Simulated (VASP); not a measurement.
# Co (P6_3/mmc) in VASP: further runs

Co is run at these levels: PBE; tasks: single point, relaxation of cell and atoms.

All numbers are computed with VASP 6.6.1; they aren't measurements. Logs are shortened: lines on timing, memory, paths and dates and some standing lists are left out, and cuts for length are marked.

### 1 The cell of the first run

It takes space group P6_3/mmc (No. 194, hexagonal). Conventional cell: a = 2.458 Å, b = 2.458 Å, c = 3.961 Å, α = 90.00°, β = 90.00°, γ = 120.00°. Within 3.2 Å of Co (site symmetry -6m2) lie 12 Co at 2.44 to 2.46 Å.

### 2 Single point, PBE

The input, INCAR:

```
PREC = Accurate ; ENCUT = 520
EDIFF = 1E-6 ; ISMEAR = -1
SIGMA = 0.1 ; LREAL = F
LASPH = T ; NELM = 60
ALGO = Normal ; ISIF = 2
LWAVE = F ; LCHARG = T
GGA = PE ; LELF = T
LVHAR = T ; NBANDS = 16
```

The input, KPOINTS:

```
regular mesh
0
Gamma
  14 14 8
```

The input, POSCAR:

```
Co
1.0
    2.4583938885      0.0000000000      0.0000000000
   -1.2291969442      2.1290315600      0.0000000000
    0.0000000000      0.0000000000      3.9606905031
Co
2
Direct
    0.3333333333      0.6666666667      0.2500000000
    0.6666666667      0.3333333333      0.7500000000
```

Potentials or basis: VASP PAW PBE potentials, release 64 (Co).

Run with:

```
$ cat potpaw_PBE.64/Co/POTCAR > POTCAR
$ mpirun -np 1 vasp_std > vasp.out
```

OUTCAR:

```text
PREC = Accurate
   ENCUT = 520
   EDIFF = 1E-6
   ISMEAR = -1
   LREAL = F
   LASPH = T
   NELM = 60
   ISIF = 2
   GGA = PE

 ion  position               nearest neighbor table
   1  0.333  0.667  0.250-   2 2.44   2 2.44   2 2.44   2 2.44   2 2.44   2 2.44
   2  0.667  0.333  0.750-   1 2.44   1 2.44   1 2.44   1 2.44   1 2.44   1 2.44

  LATTYP: Found a hexagonal cell.
 ALAT       =     2.4583938885
 C/A-ratio  =     1.6110886549

  Lattice vectors:

 A1 = (   2.4583938885,   0.0000000000,   0.0000000000)
 A2 = (  -1.2291969442,   2.1290315600,   0.0000000000)
 A3 = (   0.0000000000,   0.0000000000,   3.9606905031)

Analysis of symmetry for initial positions (statically):
=====================================================================
 Subroutine PRICEL returns:
 Original cell was already a primitive cell.

 Routine SETGRP: Setting up the symmetry group for a
 hexagonal supercell.

 Subroutine GETGRP returns: Found 24 space group operations
 (whereof 12 operations were pure point group operations)
 out of a pool of 24 trial point group operations.

The static configuration has the point symmetry D_3d.
 The point group associated with its full space group is D_6h.

Analysis of symmetry for dynamics (positions and initial velocities):
=====================================================================
 Subroutine PRICEL returns:
 Original cell was already a primitive cell.

 Routine SETGRP: Setting up the symmetry group for a
 hexagonal supercell.

 Subroutine GETGRP returns: Found 24 space group operations
 (whereof 12 operations were pure point group operations)
 out of a pool of 24 trial point group operations.

The dynamic configuration has the point symmetry D_3d.
 The point group associated with its full space group is D_6h.

 Subroutine INISYM returns: Found 24 space group operations
 (whereof 12 operations are pure point group operations),
 and found     1 'primitive' translations

----------------------------------------------------------------------------------------

                                     Primitive cell

  volume of cell :      20.7302

  direct lattice vectors                    reciprocal lattice vectors
     2.458393888  0.000000000  0.000000000     0.406769641  0.234848562  0.000000000
    -1.229196944  2.129031560  0.000000000     0.000000000  0.469697124  0.000000000
     0.000000000  0.000000000  3.960690503     0.000000000  0.000000000  0.252481228

  length of vectors
     2.458393888  2.458393889  3.960690503     0.469697124  0.469697124  0.252481228

  position of ions in fractional coordinates (direct lattice)
     0.333333333  0.666666667  0.250000000
     0.666666667  0.333333333  0.750000000

  ion indices of the primitive-cell ions
   primitive index   ion index
                 1           1
                 2           2

----------------------------------------------------------------------------------------

 KPOINTS: regular mesh

Automatic generation of k-mesh.
 Grid dimensions read from file:
 generate k-points for:   14   14    8

 Generating k-lattice:

  Cartesian coordinates                     Fractional coordinates (reciprocal lattice)
     0.029054974  0.016774897  0.000000000     0.071428571  0.000000000  0.000000000
     0.000000000  0.033549795  0.000000000     0.000000000  0.071428571  0.000000000
     0.000000000  0.000000000  0.031560153     0.000000000  0.000000000  0.125000000

  Length of vectors
     0.033549795  0.033549795  0.031560153

  Shift w.r.t. Gamma in fractional coordinates (k-lattice)
     0.000000000  0.000000000  0.000000000

 Subroutine IBZKPT returns following result:
 ===========================================

 Found    120 irreducible k-points:

 Following reciprocal coordinates:
            Coordinates               Weight
  0.000000  0.000000  0.000000      1.000000
  0.071429  0.000000  0.000000      6.000000
  0.142857 -0.000000  0.000000      6.000000
  0.214286 -0.000000  0.000000      6.000000
  0.285714  0.000000  0.000000      6.000000
  0.357143 -0.000000  0.000000      6.000000
[... 16 lines left out ...]
  0.285714  0.285714  0.000000      6.000000
  0.357143  0.285714  0.000000      6.000000
 [... further k-points ...]
   k-points           NKPTS =    120   k-points in BZ     NKDIM =    120   number of bands    NBANDS=     16
   number of dos      NEDOS =    301   number of ions     NIONS =      2
   total plane-waves  NPLWV =   9720
   dimension x,y,z NGX =    18 NGY =   18 NGZ =   30
   dimension x,y,z NGXF=    36 NGYF=   36 NGZF=   60
   ions per type =               2
   NGX,Y,Z   is equivalent  to a cutoff of  12.17, 12.17, 12.59 a.u.
   NGXF,Y,Z  is equivalent  to a cutoff of  24.34, 24.34, 25.18 a.u.
 SYSTEM =  unknown system
   PREC   = accura    normal or accurate (medium, high low for compatibility)
   ISTART =      0    job   : 0-new  1-cont  2-samecut
   ICHARG =      2    charge: 1-file 2-atom 10-const
   ISPIN  =      1    spin polarized calculation?
   LNONCOLLINEAR =      F non collinear calculations
   LSORBIT =      F    spin-orbit coupling
   LASPH  =      T    aspherical Exc in radial PAW
   ENCUT  =  520.0 eV  38.22 Ry    6.18 a.u.   4.57  4.57  7.36*2*pi/ulx,y,z
   NELM   =     60;   NELMIN=  2; NELMDL= -5     # of ELM steps
   EDIFF  = 0.1E-05   stopping-criterion for ELM
   LREAL  =      F    real-space projection
   EDIFFG = 0.1E-04   stopping-criterion for IOM
   NSW    =      0    number of steps for IOM
   IBRION =     -1    ionic relax: 0-MD 1-quasi-New 2-CG
   NFREE  =      0    steps in history (QN), initial steepest desc. (CG)
   ISIF   =      2    stress and relaxation
   ISYM   =      2    0-nonsym 1-usesym 2-fastsym
   POTIM  = 0.5000    time-step for ionic-motion
   TEBEG  =    0.0;   TEEND  =   0.0 temperature during run
   PSTRESS=    0.0 pullay stress
   NELECT =      18.0000    total number of electrons
   NUPDOWN=      -1.0000    fix difference up-down
   EMIN   =  10.00;   EMAX   =-10.00  energy-range for DOS
   EFERMI =   0.00;   METHOD = LEGACY
   ISMEAR =    -1;   SIGMA  =   0.10  broadening in eV -4-tet -1-fermi 0-gaus
   EFERMI_NEDOS =   21; number of points for ismear=-14 and -15
   IALGO  =     38    algorithm
   IMIX   =      4    mixing-type and parameters
     AMIX     =   0.40;   BMIX     =  1.00
[... 32 lines left out ...]
 Fermi energy:        10.8552917471

 k-point     1 :       0.0000    0.0000    0.0000
  band No.  band energies     occupation
      1       1.7302      2.00000
      2       5.9926      2.00000
      3       8.9627      2.00000
      4       8.9833      2.00000
      5       8.9833      2.00000
      6       9.3481      2.00000
[... 8 lines left out ...]
     15      36.3764      0.00000
     16      36.4270      0.00000

 k-point     2 :       0.0714    0.0000    0.0000
  band No.  band energies     occupation
      1       1.9154      2.00000
      2       6.1111      2.00000
      3       8.7517      2.00000
      4       9.0760      2.00000
      5       9.1612      2.00000
      6       9.3018      2.00000
[... 8 lines left out ...]
     15      34.1505      0.00000
     16      34.5298      0.00000

 k-point     3 :       0.1429   -0.0000    0.0000
  band No.  band energies     occupation
      1       2.4575      2.00000
      2       6.4257      2.00000
      3       8.4757      2.00000
      4       8.8253      2.00000
      5       9.1390      2.00000
      6       9.3426      2.00000
[... 8 lines left out ...]
     15      32.3609      0.00000
     16      33.2089      0.00000

 k-point     4 :       0.2143   -0.0000    0.0000
  band No.  band energies     occupation
      1       3.3092      2.00000
      2       6.7879      2.00000
      3       8.0948      2.00000
      4       8.2149      2.00000
      5       8.9972      2.00000
      6       9.3027      2.00000
[... 8 lines left out ...]
     15      30.3982      0.00000
     16      32.4067      0.00000

 k-point     5 :       0.2857    0.0000    0.0000
  band No.  band energies     occupation
      1       4.3657      2.00000
      2       6.9304      2.00000
      3       7.5224      2.00000
      4       8.1177      2.00000
      5       8.9835      2.00000
      6       9.1016      2.00000
[... 8 lines left out ...]
     15      28.7138      0.00000
     16      30.1872      0.00000

 k-point     6 :       0.3571   -0.0000    0.0000
  band No.  band energies     occupation
      1       5.4091      2.00000
      2       6.8045      2.00000
      3       7.1152      2.00000
      4       8.2096      2.00000
      5       8.9345      2.00000
      6       9.1482      2.00000
[... 8 lines left out ...]
     15      27.3900      0.00000
     16      27.6776      0.00000

 k-point     7 :       0.4286   -0.0000    0.0000
  band No.  band energies     occupation
      1       6.1184      2.00000
      2       6.6227      2.00000
      3       6.8723      2.00000
      4       8.4598      2.00000
      5       8.8248      2.00000
      6       9.0423      2.00000
[... 8 lines left out ...]
     15      25.4992      0.00000
     16      26.5290      0.00000

 k-point     8 :       0.5000    0.0000    0.0000
  band No.  band energies     occupation
      1       6.3999      2.00000
      2       6.4821      2.00000
      3       6.7917      2.00000
      4       8.6276      2.00000
      5       8.7867      2.00000
      6       9.0048      2.00000
[... 8 lines left out ...]
     15      24.3163      0.00000
     16      25.7495      0.00000

 k-point     9 :       0.0714    0.0714    0.0000
  band No.  band energies     occupation
      1       2.2794      2.00000
      2       6.3297      2.00000
      3       8.5461      2.00000
      4       9.0607      2.00000
      5       9.2046      2.00000
      6       9.2680      2.00000
[... 8 lines left out ...]
     15      31.2914      0.00000
     16      35.3807      0.00000
[... 172 lines left out ...]
 k-point    19 :       0.4286    0.1429    0.0000
  band No.  band energies     occupation
      1       6.7103      2.00000
      2       6.7807      2.00000
      3       6.8712      2.00000
      4       8.2192      2.00000
      5       8.6752      2.00000
      6       8.9226      2.00000
[... 8 lines left out ...]
     15      22.5888      0.00000
     16      24.5854      0.00000

 k-point    20 :       0.2143    0.2143    0.0000
  band No.  band energies     occupation
      1       5.7979      2.00000
      2       7.1919      2.00000
      3       7.3768      2.00000
      4       7.4971      2.00000
      5       8.6281      2.00000
      6       9.1912      2.00000
[... 8 lines left out ...]
     15      22.4339      0.00000
     16      29.3954      0.00000

 k-point    21 :       0.2857    0.2143    0.0000
  band No.  band energies     occupation
      1       6.6081      2.00000
      2       7.0279      2.00000
      3       7.2194      2.00000
      4       7.6171      2.00000
      5       8.5602      2.00000
      6       9.0380      2.00000
[... 8 lines left out ...]
     15      22.0939      0.00000
     16      27.3514      0.00000

 k-point    22 :       0.3571    0.2143    0.0000
  band No.  band energies     occupation
      1       6.9470      2.00000
      2       6.9591      2.00000
      3       7.0915      2.00000
      4       7.8478      2.00000
      5       8.5850      2.00000
      6       8.8578      2.00000
[... 8 lines left out ...]
     15      22.7983      0.00000
     16      25.3497      0.00000

 k-point    23 :       0.2857    0.2857    0.0000
  band No.  band energies     occupation
      1       6.9870      2.00000
      2       7.0857      2.00000
      3       7.3985      2.00000
      4       7.4937      2.00000
      5       8.5377      2.00000
      6       8.8377      2.00000
[... 8 lines left out ...]
     15      22.9222      0.00000
     16      26.6316      0.00000

 k-point    24 :       0.3571    0.2857    0.0000
  band No.  band energies     occupation
      1       6.9772      2.00000
      2       7.2254      2.00000
      3       7.3169      2.00000
      4       7.6307      2.00000
      5       8.5858      2.00000
      6       8.7062      2.00000
[... 8 lines left out ...]
     15      23.8445      0.00000
     16      25.1405      0.00000

 [... further k-points ...]
[... 5 lines left out ...]
  --------------------------------------------------------------------------------------
  -------------------------------------------------------------------------------------
  Total       -0.0884247     -0.0884247     -0.1020402     -0.0000000      0.0000000      0.0000000
  in kB       -6.8340741     -6.8340741     -7.8863756     -0.0000000      0.0000000      0.0000000
  external PRESSURE =      -7.1848413 kB  Pullay stress =       0.0000000 kB

 VOLUME and BASIS-vectors are now :
 -----------------------------------------------------------------------------
  energy-cutoff  :      520.00
  volume of cell :       20.73
      direct lattice vectors                 reciprocal lattice vectors
     2.458393888  0.000000000  0.000000000     0.406769641  0.234848562  0.000000000
    -1.229196944  2.129031560  0.000000000     0.000000000  0.469697124  0.000000000
     0.000000000  0.000000000  3.960690503     0.000000000  0.000000000  0.252481228

 POSITION                                       TOTAL-FORCE (eV/Angst)
 -----------------------------------------------------------------------------------
     -0.00000      1.41935      0.99017        -0.000000      0.000000      0.000000
      1.22920      0.70968      2.97052         0.000000      0.000000      0.000000
 -----------------------------------------------------------------------------------
    total drift:                               -0.000000     -0.000000     -0.000000

  FREE ENERGIE OF THE ION-ELECTRON SYSTEM (eV)
  ---------------------------------------------------
  free  energy   TOTEN  =       -13.7298103469 eV

  energy  without entropy=      -13.5482556241  energy(sigma->0) =      -13.63903299
```

Wall time 14 s (1 thread of Intel Xeon 6975P-C (Granite Rapids), shared host); peak memory 0.14 GiB.

Results:

* Free energy: -13.7298 eV
* Pressure: -0.7 GPa
* Band gap on the k mesh: zero (band 9 reaches 11.23 eV, above the bottom of band 10 at 9.66 eV)

Levels at points of the mesh, in eV from the Fermi level:
| k point | band 7 | band 8 | band 9 | band 10 | band 11 | band 12 |
| --- | --- | --- | --- | --- | --- | --- |
| (0.00, 0.00, 0.00) | -1.51 | -1.13 | -1.13 | -0.03 | 0.11 | 0.11 |
| (0.50, 0.00, 0.00) | -1.46 | 0.25 | 0.38 | 0.43 | 1.98 | 4.01 |
| (0.00, 0.00, 0.50) | -1.95 | -1.95 | -0.23 | -0.23 | -0.23 | -0.23 |
| (0.50, 0.00, 0.50) | -0.35 | -0.35 | 0.36 | 0.36 | 1.93 | 1.93 |

Caveat: the run has no spin polarisation.

### 3 Relaxation of cell and atoms, PBE

This run uses another cell than the first one, of 11.07 Å³/atom, 1.068 times its volume.

The input, INCAR:

```
SYSTEM = Co
PREC = Accurate ; ENCUT = 600
EDIFF = 1E-6 ; ISMEAR = -1
SIGMA = 0.1 ; LREAL = .False.
LASPH = .True. ; NELM = 60
ALGO = Normal ; ISIF = 3
LWAVE = .False. ; LCHARG = .False.
GGA = PE ; IBRION = 2
NSW = 80 ; EDIFFG = -0.01
```

The input, KPOINTS:

```
regular mesh
0
Gamma
  14 14 8
  0 0 0
```

The input, POSCAR:

```
Co
1.0
    2.5070990085      0.0000000000      0.0000000000
   -1.2535495042      2.1712114311      0.0000000000
    0.0000000000      0.0000000000      4.0686000000
Co
2
Direct
    0.3333333333      0.6666666667      0.2500000000
    0.6666666667      0.3333333333      0.7500000000
```

Potentials or basis: VASP PAW PBE potentials, release 64 (Co).

Run with:

```
$ cat potpaw_PBE.64/Co/POTCAR > POTCAR
$ mpirun -np 1 vasp_std > vasp.out
```

Wall time 50 s (1 thread of Intel Xeon 6975P-C (Granite Rapids), shared host); peak memory 0.17 GiB.

It converged, with:

* Free energy: -13.7303 eV
* Relaxed volume: 10.32 Å³/atom
* Relaxed cell: a = 2.455 Å, b = 2.455 Å, c = 3.955 Å, α = 90.00°, β = 90.00°, γ = 120.00°
* Space group after relaxing (to 0.05 Å): P6_3/mmc (No. 194)
* Energy gained by relaxing: 36.7 meV/atom
* Ionic steps: 6
* Pressure after relaxing: 0.1 GPa
* Band gap on the k mesh: zero (band 9 reaches 11.30 eV, above the bottom of band 10 at 9.72 eV)

Stress tensor (GPa, compression positive):
```
0.11 0.00 0.00
0.00 0.11 0.00
0.00 0.00 0.02
```

Step by step:
```
step  energy change (eV)  largest force (eV/Å)  pressure (GPa)  volume (Å³)
   1              0.0000                0.0000          -14.55        22.15
   2              0.0352                0.0000           23.93        19.08
   3             -0.0732                0.0000           -0.23        20.67
   4             -0.0732                0.0000            0.17        20.64
   5             -0.0735                0.0000            0.11        20.65
   6             -0.0735                0.0000            0.08        20.65
```

Final structure:
```
CELL_PARAMETERS angstrom
2.45526 0.00000 0.00000
-1.22763 2.12632 0.00000
0.00000 0.00000 3.95489
ATOMIC_POSITIONS crystal
Co 0.33333 0.66667 0.25000
Co 0.66667 0.33333 0.75000
```

Levels at points of the mesh, in eV from the Fermi level:
```tsv
k point	band 7	band 8	band 9	band 10	band 11	band 12
(0.00, 0.00, 0.00)	-1.52	-1.14	-1.14	-0.03	0.11	0.11
(0.50, 0.00, 0.00)	-1.47	0.26	0.38	0.43	1.99	4.02
(0.00, 0.00, 0.50)	-1.96	-1.96	-0.23	-0.23	-0.23	-0.23
(0.50, 0.00, 0.50)	-0.35	-0.35	0.36	0.36	1.94	1.94
```

Caveat: the run has no spin polarisation. Spin polarisation is off, so any magnetic state and its effect on volume and gap are missing.

### 4 Single point, PBE (volume scaled by 0.88)

The input, INCAR:

```
SYSTEM = Co
  PREC = Accurate
  ENCUT = 520
  EDIFF = 1E-6
  ISMEAR = -1
  SIGMA = 0.1
  LREAL = .FALSE.
  LASPH = .TRUE.
  NELM = 60
  ALGO = Normal
  ISIF = 2
  LWAVE = .FALSE.
  LCHARG = .FALSE.
  GGA = PE
  NBANDS = 16
```

The input, KPOINTS:

```
Automatic mesh
0
G
  24 24 13
  0 0 0
```

The input, POSCAR:

```
Co
1.0
    2.3558394588      0.0000000000      0.0000000000
   -1.1779197294      2.0402168186      0.0000000000
    0.0000000000      0.0000000000      3.7954662248
Co
2
Direct
    0.3333333333      0.6666666667      0.2500000000
    0.6666666667      0.3333333333      0.7500000000
```

Run with:

```
$ cat potpaw_PBE.64/Co/POTCAR > POTCAR
$ mpirun -np 1 vasp_std > vasp.out
```

It took 42 s on 1 thread of Intel Xeon 6975P-C (Granite Rapids), shared host; peak memory 0.21 GiB.

The run converged. Its results:

* Free energy: -13.4534 eV
* Pressure: 41.5 GPa
* Band gap on the k mesh: zero (band 9 reaches 13.47 eV, above the bottom of band 10 at 11.61 eV)

Stress tensor (GPa, compression positive):
```
41.18  0.00  0.00
 0.00 41.18  0.00
 0.00  0.00 42.05
```

Levels at points of the mesh, in eV from the Fermi level:
```
           k point  band 7  band 8  band 9  band 10  band 11  band 12
(0.00, 0.00, 0.00)   -1.83   -1.38   -1.38    -0.18     0.12     0.12
(0.50, 0.00, 0.00)   -1.77    0.30    0.45     0.51     2.27     4.61
```

Caveat: the cell differs from its parent crystal (volume scaled by 0.88); the run has no spin polarisation. Spin polarisation is off, so any magnetic state and its effect on volume and gap are missing.

### 5 Overview

```csv
task,cell,k mesh,cutoff (eV),gap on the mesh (eV),pressure (GPa)
single point,"a = 2.458, b = 2.458, c = 3.961 Å, angles 90.0, 90.0, 120.0°, 2 atoms",14 × 14 × 8,520,none,-0.7
relaxation of cell and atoms,"relaxed from a = 2.507, b = 2.507, c = 4.069 Å, angles 90.0, 90.0, 120.0°, 2 atoms",14 × 14 × 8,600,none,0.1
single point,"a = 2.356, b = 2.356, c = 3.795 Å, angles 90.0, 90.0, 120.0°, 2 atoms",24 × 24 × 13,520,none,41.5
```

Alike in all rows: level PBE; potentials or basis VASP PAW PBE potentials, release 64 (Co); no spin polarisation; smearing fermi-dirac 0.1 eV.

Caveats: the run has no spin polarisation.

Total energies depend on the potentials used, so only differences within one code and one set of settings carry meaning.
